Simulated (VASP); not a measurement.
# TiHgO3 (Pm-3m) in VASP: a series of runs

Runs on TiHgO3. Level: LDA. Tasks: single point, relaxation of cell and atoms.

All numbers are computed with VASP 6.6.1; they aren't measurements. Logs are shortened: lines on timing, memory, paths and dates and some standing lists are left out, and cuts for length are marked.

## 1. The cell of the first run

Symmetry: Pm-3m, No. 221, cubic system. Conventional cell: a = 3.826 Å, b = 3.826 Å, c = 3.826 Å, α = 90.00°, β = 90.00°, γ = 90.00°. Ti (site symmetry m-3m) has 6 O at 1.91 Å within 2.5 Å. Within 3.6 Å of Hg (site symmetry m-3m) lie 12 O at 2.71 Å and 8 Ti at 3.31 Å. O (site symmetry 4/mmm) has 2 Ti at 1.91 Å within 2.5 Å.

## 2. Single point, LDA

Input file INCAR:

```
ALGO = Normal
EDIFF = 1E-6
ENCUT = 600
GGA_COMPAT = False
ISIF = 2
ISMEAR = -1
LASPH = True
LCHARG = False
LREAL = False
LWAVE = False
NBANDS = 29
NELM = 120
PREC = Accurate
SIGMA = 0.05
```

Input file KPOINTS:

```
k-points
0
Gamma
  6 6 6
```

Input file POSCAR:

```
TiHgO3
1.0
    3.8255777162      0.0000000000      0.0000000000
    0.0000000000      3.8255777162      0.0000000000
    0.0000000000      0.0000000000      3.8255777162
Ti Hg O
1 1 3
Direct
    0.5000000000      0.5000000000      0.5000000000
    0.0000000000      0.0000000000      0.0000000000
    0.5000000000      0.5000000000      0.0000000000
    0.5000000000      0.0000000000      0.5000000000
    0.0000000000      0.5000000000      0.5000000000
```

Potentials or basis: VASP PAW LDA potentials, release 64 (Ti_sv, Hg, O).

Launch:

```sh
$ cat potpaw_LDA.64/Ti_sv/POTCAR potpaw_LDA.64/Hg/POTCAR potpaw_LDA.64/O/POTCAR > POTCAR
$ mpirun -np 1 vasp_std > vasp.out
```

OUTCAR:

```text
EDIFF = 1E-6
   ENCUT = 600
   ISIF = 2
   ISMEAR = -1
   LASPH = True
   LREAL = False
   NELM = 120
   PREC = Accurate

 ion  position               nearest neighbor table
   1  0.500  0.500  0.500-   3 1.91   4 1.91   5 1.91   3 1.91   4 1.91   5 1.91   2 3.31   2 3.31
                             2 3.31   2 3.31   2 3.31   2 3.31   2 3.31   2 3.31
   2  0.000  0.000  0.000-   3 2.71   4 2.71   5 2.71   4 2.71   5 2.71   3 2.71   5 2.71   5 2.71
                             3 2.71   4 2.71   4 2.71   3 2.71   1 3.31   1 3.31   1 3.31   1 3.31
   3  0.500  0.500  0.000-   1 1.91   1 1.91   2 2.71   2 2.71   2 2.71   2 2.71
   4  0.500  0.000  0.500-   1 1.91   1 1.91   2 2.71   2 2.71   2 2.71   2 2.71
   5  0.000  0.500  0.500-   1 1.91   1 1.91   2 2.71   2 2.71   2 2.71   2 2.71

  LATTYP: Found a simple cubic cell.
 ALAT       =     3.8255777162

  Lattice vectors:

 A1 = (   3.8255777162,   0.0000000000,   0.0000000000)
 A2 = (   0.0000000000,   3.8255777162,   0.0000000000)
 A3 = (   0.0000000000,   0.0000000000,   3.8255777162)

Analysis of symmetry for initial positions (statically):
=====================================================================
 Subroutine PRICEL returns:
 Original cell was already a primitive cell.

 Routine SETGRP: Setting up the symmetry group for a
 simple cubic supercell.

 Subroutine GETGRP returns: Found 48 space group operations
 (whereof 48 operations were pure point group operations)
 out of a pool of 48 trial point group operations.

The static configuration has the point symmetry O_h .

Analysis of symmetry for dynamics (positions and initial velocities):
=====================================================================
 Subroutine PRICEL returns:
 Original cell was already a primitive cell.

 Routine SETGRP: Setting up the symmetry group for a
 simple cubic supercell.

 Subroutine GETGRP returns: Found 48 space group operations
 (whereof 48 operations were pure point group operations)
 out of a pool of 48 trial point group operations.

The dynamic configuration has the point symmetry O_h .

 Subroutine INISYM returns: Found 48 space group operations
 (whereof 48 operations are pure point group operations),
 and found     1 'primitive' translations

----------------------------------------------------------------------------------------

                                     Primitive cell

  volume of cell :      55.9875

  direct lattice vectors                    reciprocal lattice vectors
     3.825577716  0.000000000  0.000000000     0.261398428  0.000000000  0.000000000
     0.000000000  3.825577716  0.000000000     0.000000000  0.261398428  0.000000000
     0.000000000  0.000000000  3.825577716     0.000000000  0.000000000  0.261398428

  length of vectors
     3.825577716  3.825577716  3.825577716     0.261398428  0.261398428  0.261398428

  position of ions in fractional coordinates (direct lattice)
     0.500000000  0.500000000  0.500000000
     0.000000000  0.000000000  0.000000000
     0.500000000  0.500000000  0.000000000
     0.500000000  0.000000000  0.500000000
     0.000000000  0.500000000  0.500000000

  ion indices of the primitive-cell ions
   primitive index   ion index
                 1           1
                 2           2
                 3           3
                 4           4
                 5           5

----------------------------------------------------------------------------------------

 KPOINTS: k-points

Automatic generation of k-mesh.
 Grid dimensions read from file:
 generate k-points for:    6    6    6

 Generating k-lattice:

  Cartesian coordinates                     Fractional coordinates (reciprocal lattice)
     0.043566405  0.000000000  0.000000000     0.166666667  0.000000000  0.000000000
     0.000000000  0.043566405  0.000000000     0.000000000  0.166666667  0.000000000
     0.000000000  0.000000000  0.043566405     0.000000000  0.000000000  0.166666667

  Length of vectors
     0.043566405  0.043566405  0.043566405

  Shift w.r.t. Gamma in fractional coordinates (k-lattice)
     0.000000000  0.000000000  0.000000000

 Subroutine IBZKPT returns following result:
 ===========================================

 Found     20 irreducible k-points:

 Following reciprocal coordinates:
            Coordinates               Weight
  0.000000  0.000000  0.000000      1.000000
  0.166667  0.000000  0.000000      6.000000
  0.333333  0.000000  0.000000      6.000000
  0.500000  0.000000  0.000000      3.000000
  0.166667  0.166667  0.000000     12.000000
  0.333333  0.166667  0.000000     24.000000
[... 12 lines left out ...]
  0.500000  0.500000  0.333333      6.000000
  0.500000  0.500000  0.500000      1.000000
   k-points           NKPTS =     20   k-points in BZ     NKDIM =     20   number of bands    NBANDS=     29
   number of dos      NEDOS =    301   number of ions     NIONS =      5
   total plane-waves  NPLWV =  32768
   dimension x,y,z NGX =    32 NGY =   32 NGZ =   32
   dimension x,y,z NGXF=    64 NGYF=   64 NGZF=   64
   ions per type =               1   1   3
   NGX,Y,Z   is equivalent  to a cutoff of  13.91, 13.91, 13.91 a.u.
   NGXF,Y,Z  is equivalent  to a cutoff of  27.81, 27.81, 27.81 a.u.
 SYSTEM =  unknown system
   PREC   = accura    normal or accurate (medium, high low for compatibility)
   ISTART =      0    job   : 0-new  1-cont  2-samecut
   ICHARG =      2    charge: 1-file 2-atom 10-const
   ISPIN  =      1    spin polarized calculation?
   LNONCOLLINEAR =      F non collinear calculations
   LSORBIT =      F    spin-orbit coupling
   LASPH  =      T    aspherical Exc in radial PAW
   ENCUT  =  600.0 eV  44.10 Ry    6.64 a.u.   7.64  7.64  7.64*2*pi/ulx,y,z
   NELM   =    120;   NELMIN=  2; NELMDL= -5     # of ELM steps
   EDIFF  = 0.1E-05   stopping-criterion for ELM
   LREAL  =      F    real-space projection
   EDIFFG = 0.1E-04   stopping-criterion for IOM
   NSW    =      0    number of steps for IOM
   IBRION =     -1    ionic relax: 0-MD 1-quasi-New 2-CG
   NFREE  =      0    steps in history (QN), initial steepest desc. (CG)
   ISIF   =      2    stress and relaxation
   ISYM   =      2    0-nonsym 1-usesym 2-fastsym
   POTIM  = 0.5000    time-step for ionic-motion
   TEBEG  =    0.0;   TEEND  =   0.0 temperature during run
   PSTRESS=    0.0 pullay stress
   NELECT =      42.0000    total number of electrons
   NUPDOWN=      -1.0000    fix difference up-down
   EMIN   =  10.00;   EMAX   =-10.00  energy-range for DOS
   EFERMI =   0.00;   METHOD = LEGACY
   ISMEAR =    -1;   SIGMA  =   0.05  broadening in eV -4-tet -1-fermi 0-gaus
   EFERMI_NEDOS =   21; number of points for ismear=-14 and -15
   IALGO  =     38    algorithm
   IMIX   =      4    mixing-type and parameters
     AMIX     =   0.40;   BMIX     =  1.00
     AMIX_MAG =   1.60;   BMIX_MAG =  1.00
  volume/ion in A,a.u.               =      11.20        75.56
  Fermi-wavevector in a.u.,A,eV,Ry     =   1.487513  2.810993 30.105560  2.212696
  Thomas-Fermi vector in A             =   2.600665
   LORBIT       =      0    0 simple, 1 ext, 2 COOP (PROOUT), +10 PAW based schemes
   GGA     = CA    functional components
   LHFCALC =     F    Hartree Fock is set to
   AEXX    =    0.0000 exact exchange contribution
   IVDW    =     0    specifies the selected vdW correction
   LEPSILON=     F    determine dielectric tensor
   LRPA    =     F    only Hartree local field effects (RPA)
 non-spin polarized calculation
  energy-cutoff  :      600.00
  volume of cell :       55.99
 maximum number of plane-waves:      1890
 NGX is ok and might be reduce to    32

 number of electron      42.0000015 magnetization

 Free energy of the ion-electron system (eV)
  ---------------------------------------------------
  ext. energy  EPLUGINS =         0.00000000
  ---------------------------------------------------
  free energy    TOTEN  =       -35.66547888 eV

  energy without entropy =      -35.65872383  energy(sigma->0) =      -35.66210136

 E-fermi :   4.0537     XC(G=0): -12.4035

 val. band max:        4.0134915467   @ k =   0.5000   0.5000   0.1667
 cond. band min:       4.0577138658   @ k =   0.5000   0.5000   0.0000
 fundamental gap:      0.0442223191
 Fermi energy:         4.0536763553

 k-point     1 :       0.0000    0.0000    0.0000
  band No.  band energies     occupation
      1     -51.7184      2.00000
      2     -28.4010      2.00000
      3     -28.4010      2.00000
      4     -28.4010      2.00000
      5     -13.7535      2.00000
      6     -12.4473      2.00000
[... 21 lines left out ...]
     28      15.5597      0.00000
     29      15.5597      0.00000

 k-point     2 :       0.1667    0.0000    0.0000
  band No.  band energies     occupation
      1     -51.7178      2.00000
      2     -28.4255      2.00000
      3     -28.4000      2.00000
      4     -28.4000      2.00000
      5     -13.6148      2.00000
      6     -12.4308      2.00000
[... 21 lines left out ...]
     28      13.5271      0.00000
     29      15.2496      0.00000

 k-point     3 :       0.3333    0.0000    0.0000
  band No.  band energies     occupation
      1     -51.7167      2.00000
      2     -28.4741      2.00000
      3     -28.3981      2.00000
      4     -28.3981      2.00000
      5     -13.3415      2.00000
      6     -12.3974      2.00000
[... 21 lines left out ...]
     28      11.1967      0.00000
     29      14.6487      0.00000

 k-point     4 :       0.5000    0.0000    0.0000
  band No.  band energies     occupation
      1     -51.7161      2.00000
      2     -28.4980      2.00000
      3     -28.3972      2.00000
      4     -28.3972      2.00000
      5     -13.2099      2.00000
      6     -12.3805      2.00000
[... 469 lines left out ...]
     28      12.6932      0.00000
     29      12.7123      0.00000

 k-point    19 :       0.5000    0.5000    0.3333
  band No.  band energies     occupation
      1     -51.7122      2.00000
      2     -28.4895      2.00000
      3     -28.4895      2.00000
      4     -28.4649      2.00000
      5     -12.1889      2.00000
      6     -11.9579      2.00000
[... 21 lines left out ...]
     28      13.1807      0.00000
     29      13.1807      0.00000

 k-point    20 :       0.5000    0.5000    0.5000
  band No.  band energies     occupation
      1     -51.7116      2.00000
      2     -28.4885      2.00000
      3     -28.4885      2.00000
      4     -28.4885      2.00000
      5     -11.9561      2.00000
      6     -11.9561      2.00000
[... 21 lines left out ...]
     28      13.7785      0.00000
     29      13.7785      0.00000

------------------------ aborting loop because EDIFF is reached ----------------------------------------

  FORCE on cell =-STRESS in cart. coord.  units (eV):
  Direction    XX          YY          ZZ          XY          YZ          ZX
  --------------------------------------------------------------------------------------
  -------------------------------------------------------------------------------------
  Total        0.3637318      0.3637318      0.3637318      0.0000000     -0.0000000      0.0000000
  in kB       10.4088022     10.4088022     10.4088022      0.0000000     -0.0000000      0.0000000
  external PRESSURE =      10.4088022 kB  Pullay stress =       0.0000000 kB

 VOLUME and BASIS-vectors are now :
 -----------------------------------------------------------------------------
  energy-cutoff  :      600.00
  volume of cell :       55.99
      direct lattice vectors                 reciprocal lattice vectors
     3.825577716  0.000000000  0.000000000     0.261398428  0.000000000  0.000000000
     0.000000000  3.825577716  0.000000000     0.000000000  0.261398428  0.000000000
     0.000000000  0.000000000  3.825577716     0.000000000  0.000000000  0.261398428

 POSITION                                       TOTAL-FORCE (eV/Angst)
 -----------------------------------------------------------------------------------
      1.91279      1.91279      1.91279         0.000000      0.000000      0.000000
      0.00000      0.00000      0.00000         0.000000      0.000000      0.000000
      1.91279      1.91279      0.00000         0.000000      0.000000      0.000000
      1.91279      0.00000      1.91279         0.000000      0.000000      0.000000
      0.00000      1.91279      1.91279         0.000000      0.000000      0.000000
 -----------------------------------------------------------------------------------
    total drift:                                0.000000     -0.000000     -0.000000

  FREE ENERGIE OF THE ION-ELECTRON SYSTEM (eV)
  ---------------------------------------------------
  free  energy   TOTEN  =       -35.6654788810 eV

  energy  without entropy=      -35.6587238304  energy(sigma->0) =      -35.66210136
```

Wall time 36 s (1 thread of Intel Xeon (Emerald Rapids), shared host); peak memory 0.18 GiB.

What came out:

```
Free energy            : -35.6655 eV
Pressure               : 1.0 GPa
Band gap on the k mesh : zero (bands 21 and 22 overlap by 0.74 eV)
```

Caveat: spin-orbit coupling is left out, which moves the levels of the heavy elements; semilocal functionals often make such compounds metallic where correlation or magnetic order opens a gap, which also shifts bond lengths.

## 3. Relaxation of cell and atoms, LDA

This run uses another cell than the first one, of 12.06 Å³/atom.

Input file INCAR:

```
SYSTEM = TiHgO3
PREC = Accurate ; ENCUT = 600
EDIFF = 1E-7 ; ISMEAR = -1
SIGMA = 0.05 ; LREAL = .FALSE.
LASPH = .TRUE. ; NELM = 120
ALGO = Normal ; ISIF = 3
LWAVE = .FALSE. ; LCHARG = .FALSE.
GGA = CA ; IBRION = 2
NSW = 60 ; EDIFFG = -0.01
GGA_COMPAT = .FALSE. ; NELMIN = 4
```

Input file KPOINTS:

```
Automatic mesh
0
G
  5 5 5
  0 0 0
```

POSCAR, as its differences from that of step 2:

```diff
@@ -2,5 +2,5 @@
 1.0
-    3.8255777162      0.0000000000      0.0000000000
-    0.0000000000      3.8255777162      0.0000000000
-    0.0000000000      0.0000000000      3.8255777162
+    3.9213120000      0.0000000000      0.0000000000
+    0.0000000000      3.9213120000      0.0000000000
+    0.0000000000      0.0000000000      3.9213120000
 Ti Hg O
```

Potentials or basis: VASP PAW LDA potentials, release 64 (Ti_sv, Hg, O).

Launch:

```sh
$ cat potpaw_LDA.64/Ti_sv/POTCAR potpaw_LDA.64/Hg/POTCAR potpaw_LDA.64/O/POTCAR > POTCAR
$ mpirun -np 1 vasp_std > vasp.out
```

It took 62 s on 1 thread of Intel Xeon 8481C, shared host; peak memory 0.18 GiB.

Results (log left out):

| Property | Result |
| --- | --- |
| Free energy | -35.6708 eV |
| Relaxed volume | 11.24 Å³/atom |
| Relaxed cell | a = 3.831 Å, b = 3.831 Å, c = 3.831 Å, α = 90.00°, β = 90.00°, γ = 90.00° |
| Space group after relaxing (to 0.1 Å) | Pm-3m (No. 221) |
| Energy gained by relaxing | 33.4 meV/atom |
| Ionic steps | 4 |
| Pressure after relaxing | 0.1 GPa |
| Band gap on the k mesh | zero (bands 21 and 22 overlap by 0.55 eV) |

Step by step:
| step | energy change (eV) | largest force (eV/Å) | pressure (GPa) | volume (Å³) |
| --- | --- | --- | --- | --- |
| 1 | 0.0000 | 0.0000 | -12.37 | 60.30 |
| 2 | 0.0147 | 0.0000 | 16.71 | 52.53 |
| 3 | -0.1670 | 0.0000 | -0.18 | 56.29 |
| 4 | -0.1670 | 0.0000 | 0.10 | 56.21 |

Final structure:
```xyz
5
Lattice="3.8307 0.0000 0.0000 0.0000 3.8307 0.0000 0.0000 0.0000 3.8307" Properties=species:S:1:pos:R:3 pbc="T T T"
Ti    1.9154    1.9154    1.9154
Hg    0.0000    0.0000    0.0000
O     1.9154    1.9154    0.0000
O     1.9154    0.0000    1.9154
O     0.0000    1.9154    1.9154
```

Levels at points of the mesh, in eV from the Fermi level:
| k point | band 17 | band 18 | band 19 | band 20 | band 21 | band 22 | band 23 | band 24 | band 25 |
| --- | --- | --- | --- | --- | --- | --- | --- | --- | --- |
| (0.00, 0.00, 0.00) | -1.37 | -1.37 | -1.37 | -0.70 | -0.70 | -0.70 | 2.00 | 2.00 | 2.00 |

Caveat: spin-orbit coupling is left out, which moves the levels of the heavy elements; semilocal functionals often make such compounds metallic where correlation or magnetic order opens a gap, which also shifts bond lengths.

The gap in the log of VASP goes by the Fermi energy; the results here count the filled bands.